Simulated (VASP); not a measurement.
A run of VASP 6.6.1 is set up as follows.

The input INCAR:

```
SYSTEM = CsI
PREC = Accurate
ENCUT = 500
EDIFF = 1E-6
ISMEAR = -1
SIGMA = 0.05
LREAL = .False.
LASPH = .True.
NELM = 120
ALGO = Normal
ISIF = 2
LWAVE = .False.
LCHARG = .False.
GGA = PS
NBANDS = 15
GGA_COMPAT = .False.
```

The input KPOINTS:

```
Automatic mesh
0
Gamma
  6 6 6
  0 0 0
```

Contents of POSCAR:

```
CsI
1.0
    4.5667000000      0.0000000000      0.0000000000
    0.0000000000      4.5667000000      0.0000000000
    0.0000000000      0.0000000000      4.5667000000
Cs I
1 1
Direct
    0.0000000000      0.0000000000      0.0000000000
    0.5000000000      0.5000000000      0.5000000000
```

Potentials or basis: VASP PAW PBE potentials, release 64 (Cs_sv, I).

Run with:

```console
$ cat potpaw_PBE.64/Cs_sv/POTCAR potpaw_PBE.64/I/POTCAR > POTCAR
$ mpirun -np 1 vasp_std > vasp.out
```

Estimate the band gap on the k mesh.

3.70 eV, indirect (least direct gap 3.79 eV).

Predict the pressure.

-0.4 GPa.

Caveat: the PAW data sets were made with another functional, which shifts forces and pressure a little; spin-orbit coupling is left out, which moves the levels of the heavy elements. PBEsol gaps usually lie below the measured ones, often by a third to a half.

Timing: the PBEsol single point behind this (2 atoms in its input) took 11 s on one MPI rank of Intel Xeon 6975P-C (Granite Rapids). The host was shared, so the time is rough.
